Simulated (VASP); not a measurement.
# CuI in VASP: settings compared

CuI is run at these levels: r2SCAN, HSE06; tasks: single point.

All numbers are computed with VASP 6.6.1; they aren't measurements. Logs are shortened: lines on timing, memory, paths and dates and some standing lists are left out, and cuts for length are marked.

**1. The cell of the first run**

It takes space group I-4m2 (No. 119, tetragonal). Conventional cell: a = 4.260 Å, b = 4.260 Å, c = 5.873 Å, α = 90.00°, β = 90.00°, γ = 90.00°. Cu (site symmetry -4m2) has 4 I at 2.59 Å within 3.4 Å. Within 3.4 Å of I (site symmetry -4m2) lie 4 Cu at 2.59 Å.

**2. Single point, r2SCAN (uniaxial z strain -2.5%)**

Input file POSCAR:

```
CuI
1.0
    0.0000000000      3.0120290779      2.9367283509
    3.0120290779      0.0000000000      2.9367283509
    3.0120290779      3.0120290779      0.0000000000
Cu I
1 1
Direct
    0.0000000000      0.0000000000      0.0000000000
    0.2500000000      0.2500000000      0.2500000000
```

Input file INCAR.step1:

```
ALGO = Normal
EDIFF = 1E-4
ENCUT = 520
GGA = PE
ISMEAR = 0
LASPH = True
LCHARG = False
LREAL = False
LWAVE = True
NBANDS = 16
NELM = 80
PREC = Accurate
SIGMA = 0.01
```

Input file INCAR.step2:

```
ALGO = Normal
EDIFF = 1E-6
ENCUT = 520
ISIF = 2
ISMEAR = 0
ISTART = 1
LASPH = True
LCHARG = False
LMIXTAU = True
LREAL = False
LWAVE = False
METAGGA = R2SCAN
NBANDS = 16
NELM = 80
PREC = Accurate
SIGMA = 0.01
```

Input file KPOINTS:

```
k-points
0
Gamma
  8 8 8
```

Potentials or basis: VASP PAW PBE potentials, release 64 (Cu, I).

Launch:

```
$ cat potpaw_PBE.64/Cu/POTCAR potpaw_PBE.64/I/POTCAR > POTCAR
$ cp INCAR.step1 INCAR
$ mpirun -np 1 vasp_std > vasp.out
$ cp INCAR.step2 INCAR
$ mpirun -np 1 vasp_std > vasp.out
```

OUTCAR:

```text
EDIFF = 1E-6
   ENCUT = 520
   ISIF = 2
   ISMEAR = 0
   ISTART = 1
   LASPH = True
   LREAL = False
   METAGGA = R2SCAN
   NELM = 80
   PREC = Accurate

 ion  position               nearest neighbor table
   1  0.000  0.000  0.000-   2 2.59   2 2.59   2 2.59   2 2.59
   2  0.250  0.250  0.250-   1 2.59   1 2.59   1 2.59   1 2.59

  LATTYP: Found a body centered tetragonal cell.
 ALAT       =     4.2596523722
 C/A-ratio  =     1.3788582233

  Lattice vectors:

 A1 = (   0.0000000000,  -3.0120290779,  -2.9367283509)
 A2 = (   0.0000000000,   3.0120290779,  -2.9367283509)
 A3 = (   3.0120290779,   0.0000000000,   2.9367283509)

Analysis of symmetry for initial positions (statically):
=====================================================================
 Subroutine PRICEL returns:
 Original cell was already a primitive cell.

 Routine SETGRP: Setting up the symmetry group for a
 body centered tetragonal supercell.

 Subroutine GETGRP returns: Found  8 space group operations
 (whereof  8 operations were pure point group operations)
 out of a pool of 16 trial point group operations.

The static configuration has the point symmetry D_2d.

Analysis of symmetry for dynamics (positions and initial velocities):
=====================================================================
 Subroutine PRICEL returns:
 Original cell was already a primitive cell.

 Routine SETGRP: Setting up the symmetry group for a
 body centered tetragonal supercell.

 Subroutine GETGRP returns: Found  8 space group operations
 (whereof  8 operations were pure point group operations)
 out of a pool of 16 trial point group operations.

The dynamic configuration has the point symmetry D_2d.

 Subroutine INISYM returns: Found  8 space group operations
 (whereof  8 operations are pure point group operations),
 and found     1 'primitive' translations

----------------------------------------------------------------------------------------

                                     Primitive cell

  volume of cell :      53.2859

  direct lattice vectors                    reciprocal lattice vectors
     0.000000000  3.012029078  2.936728351    -0.166001053  0.166001053  0.170257491
     3.012029078  0.000000000  2.936728351     0.166001053 -0.166001053  0.170257491
     3.012029078  3.012029078  0.000000000     0.166001053  0.166001053 -0.170257491

  length of vectors
     4.206743702  4.206743702  4.259652372     0.290000539  0.290000539  0.290000539

  position of ions in fractional coordinates (direct lattice)
     0.000000000  0.000000000  0.000000000
     0.250000000  0.250000000  0.250000000

  ion indices of the primitive-cell ions
   primitive index   ion index
                 1           1
                 2           2

----------------------------------------------------------------------------------------

 KPOINTS: k-points

Automatic generation of k-mesh.
 Grid dimensions read from file:
 generate k-points for:    8    8    8

 Generating k-lattice:

  Cartesian coordinates                     Fractional coordinates (reciprocal lattice)
    -0.020750132  0.020750132  0.021282186     0.125000000 -0.000000000  0.000000000
     0.020750132 -0.020750132  0.021282186    -0.000000000  0.125000000  0.000000000
     0.020750132  0.020750132 -0.021282186     0.000000000  0.000000000  0.125000000

  Length of vectors
     0.036250067  0.036250067  0.036250067

  Shift w.r.t. Gamma in fractional coordinates (k-lattice)
     0.000000000  0.000000000  0.000000000

 Subroutine IBZKPT returns following result:
 ===========================================

 Found     59 irreducible k-points:

 Following reciprocal coordinates:
            Coordinates               Weight
  0.000000  0.000000  0.000000      1.000000
  0.125000 -0.000000  0.000000      8.000000
  0.250000 -0.000000  0.000000      8.000000
  0.375000 -0.000000  0.000000      8.000000
  0.500000 -0.000000  0.000000      4.000000
  0.125000  0.125000  0.000000      2.000000
[... 16 lines left out ...]
  0.250000 -0.000000  0.125000     16.000000
  0.375000 -0.000000  0.125000     16.000000
 [... further k-points ...]
   k-points           NKPTS =     59   k-points in BZ     NKDIM =     59   number of bands    NBANDS=     16
   number of dos      NEDOS =    301   number of ions     NIONS =      2
   total plane-waves  NPLWV =  32768
   dimension x,y,z NGX =    32 NGY =   32 NGZ =   32
   dimension x,y,z NGXF=    64 NGYF=   64 NGZF=   64
   ions per type =               1   1
   NGX,Y,Z   is equivalent  to a cutoff of  12.65, 12.65, 12.49 a.u.
   NGXF,Y,Z  is equivalent  to a cutoff of  25.29, 25.29, 24.98 a.u.
 SYSTEM =  unknown system
   PREC   = accura    normal or accurate (medium, high low for compatibility)
   ISTART =      1    job   : 0-new  1-cont  2-samecut
   ICHARG =      0    charge: 1-file 2-atom 10-const
   ISPIN  =      1    spin polarized calculation?
   LNONCOLLINEAR =      F non collinear calculations
   LSORBIT =      F    spin-orbit coupling
   LASPH  =      T    aspherical Exc in radial PAW
   ENCUT  =  520.0 eV  38.22 Ry    6.18 a.u.   7.82  7.82  7.92*2*pi/ulx,y,z
   NELM   =     80;   NELMIN=  2; NELMDL=  0     # of ELM steps
   EDIFF  = 0.1E-05   stopping-criterion for ELM
   LREAL  =      F    real-space projection
   EDIFFG = 0.1E-04   stopping-criterion for IOM
   NSW    =      0    number of steps for IOM
   IBRION =     -1    ionic relax: 0-MD 1-quasi-New 2-CG
   NFREE  =      0    steps in history (QN), initial steepest desc. (CG)
   ISIF   =      2    stress and relaxation
   ISYM   =      2    0-nonsym 1-usesym 2-fastsym
   POTIM  = 0.5000    time-step for ionic-motion
   TEBEG  =    0.0;   TEEND  =   0.0 temperature during run
   PSTRESS=    0.0 pullay stress
   NELECT =      18.0000    total number of electrons
   NUPDOWN=      -1.0000    fix difference up-down
   EMIN   =  10.00;   EMAX   =-10.00  energy-range for DOS
   EFERMI =   0.00;   METHOD = LEGACY
   ISMEAR =     0;   SIGMA  =   0.01  broadening in eV -4-tet -1-fermi 0-gaus
   EFERMI_NEDOS =   21; number of points for ismear=-14 and -15
   IALGO  =     38    algorithm
   IMIX   =      4    mixing-type and parameters
     AMIX     =   0.40;   BMIX     =  1.00
     AMIX_MAG =   1.60;   BMIX_MAG =  1.00
  volume/ion in A,a.u.               =      26.64       179.80
  Fermi-wavevector in a.u.,A,eV,Ry     =   1.140149  2.154569 17.686756  1.299940
  Thomas-Fermi vector in A             =   2.276852
   LORBIT       =      0    0 simple, 1 ext, 2 COOP (PROOUT), +10 PAW based schemes
   METAGGA = R2SCAN    functional components
   LHFCALC =     F    Hartree Fock is set to
   AEXX    =    0.0000 exact exchange contribution
   IVDW    =     0    specifies the selected vdW correction
   LEPSILON=     F    determine dielectric tensor
   LRPA    =     F    only Hartree local field effects (RPA)
 non-spin polarized calculation
 Gauss-broadening in eV      SIGMA  =   0.01
  energy-cutoff  :      520.00
  volume of cell :       53.29
 maximum number of plane-waves:      1456
   NGX = 15   NGY = 15   NGZ = 15

 number of electron      18.0000001 magnetization

 Free energy of the ion-electron system (eV)
  ---------------------------------------------------
  ext. energy  EPLUGINS =         0.00000000
  ---------------------------------------------------
  free energy    TOTEN  =       -35.78947943 eV

  energy without entropy =      -35.78947943  energy(sigma->0) =      -35.78947943

 E-fermi :   4.8560     XC(G=0):  -9.6719

 val. band max:        4.7804063642   @ k =   0.0000   0.0000   0.0000
 cond. band min:       6.5016058764   @ k =   0.0000   0.0000   0.0000
 fundamental gap:      1.7211995121
 Fermi energy:         4.8559542534

 k-point     1 :       0.0000    0.0000    0.0000
  band No.  band energies     occupation
      1     -10.0197      2.00000
      2       0.7360      2.00000
      3       0.7360      2.00000
      4       0.7660      2.00000
      5       2.7148      2.00000
      6       2.7366      2.00000
[... 8 lines left out ...]
     15      14.6409      0.00000
     16      15.0016      0.00000

 k-point     2 :       0.1250   -0.0000    0.0000
  band No.  band energies     occupation
      1      -9.9354      2.00000
      2       0.4444      2.00000
      3       0.7379      2.00000
      4       0.7679      2.00000
      5       2.7091      2.00000
      6       2.7285      2.00000
[... 8 lines left out ...]
     15      14.1724      0.00000
     16      14.3319      0.00000

 k-point     3 :       0.2500   -0.0000    0.0000
  band No.  band energies     occupation
      1      -9.7180      2.00000
      2      -0.2913      2.00000
      3       0.7386      2.00000
      4       0.7923      2.00000
      5       2.7095      2.00000
      6       2.7211      2.00000
[... 8 lines left out ...]
     15      13.8906      0.00000
     16      14.2081      0.00000

 k-point     4 :       0.3750   -0.0000    0.0000
  band No.  band energies     occupation
      1      -9.4771      2.00000
      2      -1.0243      2.00000
      3       0.7333      2.00000
      4       0.8124      2.00000
      5       2.7363      2.00000
      6       2.7369      2.00000
[... 8 lines left out ...]
     15      14.9165      0.00000
     16      14.9866      0.00000

 k-point     5 :       0.5000   -0.0000    0.0000
  band No.  band energies     occupation
      1      -9.3688      2.00000
      2      -1.3264      2.00000
      3       0.7293      2.00000
      4       0.8191      2.00000
      5       2.7522      2.00000
      6       2.7583      2.00000
[... 8 lines left out ...]
     15      16.1719      0.00000
     16      16.3793      0.00000

 k-point     6 :       0.1250    0.1250    0.0000
  band No.  band energies     occupation
      1      -9.9035      2.00000
      2       0.4299      2.00000
      3       0.7098      2.00000
      4       0.7098      2.00000
      5       2.7021      2.00000
      6       2.7306      2.00000
[... 8 lines left out ...]
     15      14.8131      0.00000
     16      14.8311      0.00000

 k-point     7 :       0.2500    0.1250    0.0000
  band No.  band energies     occupation
      1      -9.7269      2.00000
      2      -0.1092      2.00000
      3       0.6911      2.00000
      4       0.7082      2.00000
      5       2.6759      2.00000
      6       2.7438      2.00000
[... 8 lines left out ...]
     15      14.7682      0.00000
     16      15.4351      0.00000

 k-point     8 :       0.3750    0.1250    0.0000
  band No.  band energies     occupation
      1      -9.4901      2.00000
      2      -0.7891      2.00000
      3       0.6666      2.00000
      4       0.6881      2.00000
      5       2.6858      2.00000
      6       2.7616      2.00000
[... 8 lines left out ...]
     15      15.1581      0.00000
     16      15.5980      0.00000

 k-point     9 :       0.5000    0.1250    0.0000
  band No.  band energies     occupation
      1      -9.3352      2.00000
      2      -1.1952      2.00000
      3       0.5965      2.00000
      4       0.7054      2.00000
      5       2.7040      2.00000
      6       2.7610      2.00000
[... 8 lines left out ...]
     15      16.0551      0.00000
     16      16.3663      0.00000
[... 172 lines left out ...]
 k-point    19 :       0.5000    0.3750    0.0000
  band No.  band energies     occupation
      1      -9.1592      2.00000
      2      -1.0958      2.00000
      3       0.3615      2.00000
      4       0.5830      2.00000
      5       2.6446      2.00000
      6       2.7988      2.00000
[... 8 lines left out ...]
     15      16.5913      0.00000
     16      17.8071      0.00000

 k-point    20 :      -0.3750    0.3750    0.0000
  band No.  band energies     occupation
      1      -9.1474      2.00000
      2      -0.9047      2.00000
      3      -0.1011      2.00000
      4       0.6304      2.00000
      5       2.5777      2.00000
      6       2.7514      2.00000
[... 8 lines left out ...]
     15      15.2465      0.00000
     16      19.1761      0.00000

 k-point    21 :       0.5000    0.5000    0.0000
  band No.  band energies     occupation
      1      -9.1195      2.00000
      2      -1.2375      2.00000
      3       0.5561      2.00000
      4       0.5562      2.00000
      5       2.7006      2.00000
      6       2.8228      2.00000
[... 8 lines left out ...]
     15      16.5537      0.00000
     16      17.4351      0.00000

 k-point    22 :       0.1250    0.0000    0.1250
  band No.  band energies     occupation
      1      -9.9090      2.00000
      2       0.4023      2.00000
      3       0.7205      2.00000
      4       0.7536      2.00000
      5       2.6836      2.00000
      6       2.7455      2.00000
[... 8 lines left out ...]
     15      14.6852      0.00000
     16      15.0563      0.00000

 k-point    23 :       0.2500   -0.0000    0.1250
  band No.  band energies     occupation
      1      -9.7367      2.00000
      2      -0.1149      2.00000
      3       0.7012      2.00000
      4       0.7466      2.00000
      5       2.6600      2.00000
      6       2.7538      2.00000
[... 8 lines left out ...]
     15      14.8593      0.00000
     16      15.4796      0.00000

 k-point    24 :       0.3750   -0.0000    0.1250
  band No.  band energies     occupation
      1      -9.5004      2.00000
      2      -0.7811      2.00000
      3       0.6267      2.00000
      4       0.7576      2.00000
      5       2.6764      2.00000
      6       2.7636      2.00000
[... 8 lines left out ...]
     15      15.0586      0.00000
     16      15.5639      0.00000

 [... further k-points ...]
[... 5 lines left out ...]
  --------------------------------------------------------------------------------------
  -------------------------------------------------------------------------------------
  Total        0.3201036      0.3201036      0.4610063      0.0000000      0.0000000      0.0000000
  in kB        9.6247409      9.6247409     13.8613438      0.0000000      0.0000000      0.0000000
  external PRESSURE =      11.0369419 kB  Pullay stress =       0.0000000 kB

 VOLUME and BASIS-vectors are now :
 -----------------------------------------------------------------------------
  energy-cutoff  :      520.00
  volume of cell :       53.29
      direct lattice vectors                 reciprocal lattice vectors
     0.000000000  3.012029078  2.936728351    -0.166001053  0.166001053  0.170257491
     3.012029078  0.000000000  2.936728351     0.166001053 -0.166001053  0.170257491
     3.012029078  3.012029078  0.000000000     0.166001053  0.166001053 -0.170257491

 POSITION                                       TOTAL-FORCE (eV/Angst)
 -----------------------------------------------------------------------------------
      0.00000      0.00000      0.00000         0.000000      0.000000     -0.000000
      1.50601      1.50601      1.46836        -0.000000     -0.000000      0.000000
 -----------------------------------------------------------------------------------
    total drift:                                0.000020      0.000020      0.000000

  FREE ENERGIE OF THE ION-ELECTRON SYSTEM (eV)
  ---------------------------------------------------
  free  energy   TOTEN  =       -35.7894794263 eV

  energy  without entropy=      -35.7894794263  energy(sigma->0) =      -35.78947943
```

It took 51 s on 1 thread of Intel Xeon 6975P-C (Granite Rapids), shared host; peak memory 0.22 GiB.

Results:

```yaml
Free_energy: -35.7895 eV
Pressure: 1.1 GPa
Band_gap_on_the_k_mesh: 1.72 eV
```

Levels at points of the mesh, in eV from the valence-band top:
| k point | band 6 | band 7 | band 8 | band 9 | band 10 | band 11 | band 12 | band 13 |
| --- | --- | --- | --- | --- | --- | --- | --- | --- |
| (0.00, 0.00, 0.00) | -2.04 | -0.04 | -0.04 | 0.00 | 1.72 | 5.15 | 5.15 | 5.19 |
| (0.50, 0.00, 0.00) | -2.02 | -1.98 | -0.84 | -0.79 | 2.55 | 5.59 | 5.79 | 7.78 |
| (0.50, 0.50, 0.00) | -1.96 | -1.95 | -1.69 | -1.69 | 2.75 | 3.00 | 10.26 | 10.60 |
| (0.50, 0.00, 0.50) | -1.99 | -1.95 | -1.71 | -1.66 | 2.87 | 3.20 | 10.03 | 10.51 |

Caveat: the cell differs from its parent crystal (uniaxial z strain -2.5%); the PAW data sets were made with another functional, which shifts forces and pressure a little; spin-orbit coupling is left out, which moves the levels of the heavy elements.

**3. Single point, r2SCAN (uniaxial x strain +2.0%)**

Input file POSCAR:

```
CuI
1.0
    0.0000000000      3.0120290779      3.0120290779
    3.0722696594      0.0000000000      3.0120290779
    3.0722696594      3.0120290779      0.0000000000
Cu I
1 1
Direct
    0.0000000000      0.0000000000      0.0000000000
    0.2500000000      0.2500000000      0.2500000000
```

Input file INCAR.step1:

```
PREC = Accurate ; ENCUT = 520
ISMEAR = 0 ; SIGMA = 0.01
LREAL = F ; LASPH = T
NELM = 100 ; NBANDS = 16
GGA = PE ; ALGO = Normal
EDIFF = 1E-4 ; LWAVE = T
LCHARG = F
```

Input file INCAR.step2:

```
PREC = Accurate ; ENCUT = 520
EDIFF = 1E-7 ; ISMEAR = 0
SIGMA = 0.01 ; LREAL = F
LASPH = T ; NELM = 100
ALGO = Normal ; ISIF = 2
LWAVE = F ; LCHARG = T
METAGGA = R2SCAN ; LMIXTAU = T
LELF = T ; LVHAR = T
NBANDS = 16 ; ISTART = 1
```

Input file KPOINTS:

```
regular mesh
0
Gamma
  8 8 8
```

Potentials or basis: VASP PAW PBE potentials, release 64 (Cu, I).

Launch:

```
$ cat potpaw_PBE.64/Cu/POTCAR potpaw_PBE.64/I/POTCAR > POTCAR
$ cp INCAR.step1 INCAR
$ mpirun -np 1 vasp_std > vasp.out
$ cp INCAR.step2 INCAR
$ mpirun -np 1 vasp_std > vasp.out
```

It took 65 s on 1 thread of Intel Xeon 6975P-C (Granite Rapids), shared host; peak memory 0.22 GiB.

It converged, with:

```
Free energy            : -35.7917 eV
Pressure               : -0.9 GPa
Band gap on the k mesh : 1.60 eV
```

Stress tensor (GPa, compression positive):
```
-1.13  0.00  0.00
 0.00 -0.76  0.00
 0.00  0.00 -0.76
```

Levels at points of the mesh, in eV from the valence-band top:
```csv
k point,band 5,band 6,band 7,band 8,band 9,band 10,band 11,band 12,band 13,band 14
"(0.00, 0.00, 0.00)",-1.85,-1.83,-0.03,0.00,0.00,1.60,5.22,5.25,5.25,8.64
"(0.50, 0.00, 0.00)",-1.82,-1.81,-1.78,-0.74,-0.70,2.53,5.67,5.81,7.71,9.65
"(0.50, 0.50, 0.00)",-1.87,-1.77,-1.74,-1.52,-1.49,2.90,3.12,9.83,10.30,10.43
"(0.00, 0.50, 0.50)",-1.89,-1.78,-1.75,-1.50,-1.50,2.99,3.27,9.66,10.41,10.41
```

Caveat: the cell differs from its parent crystal (uniaxial x strain +2.0%); the PAW data sets were made with another functional, which shifts forces and pressure a little; spin-orbit coupling is left out, which moves the levels of the heavy elements.

[end of part 1 of 2]
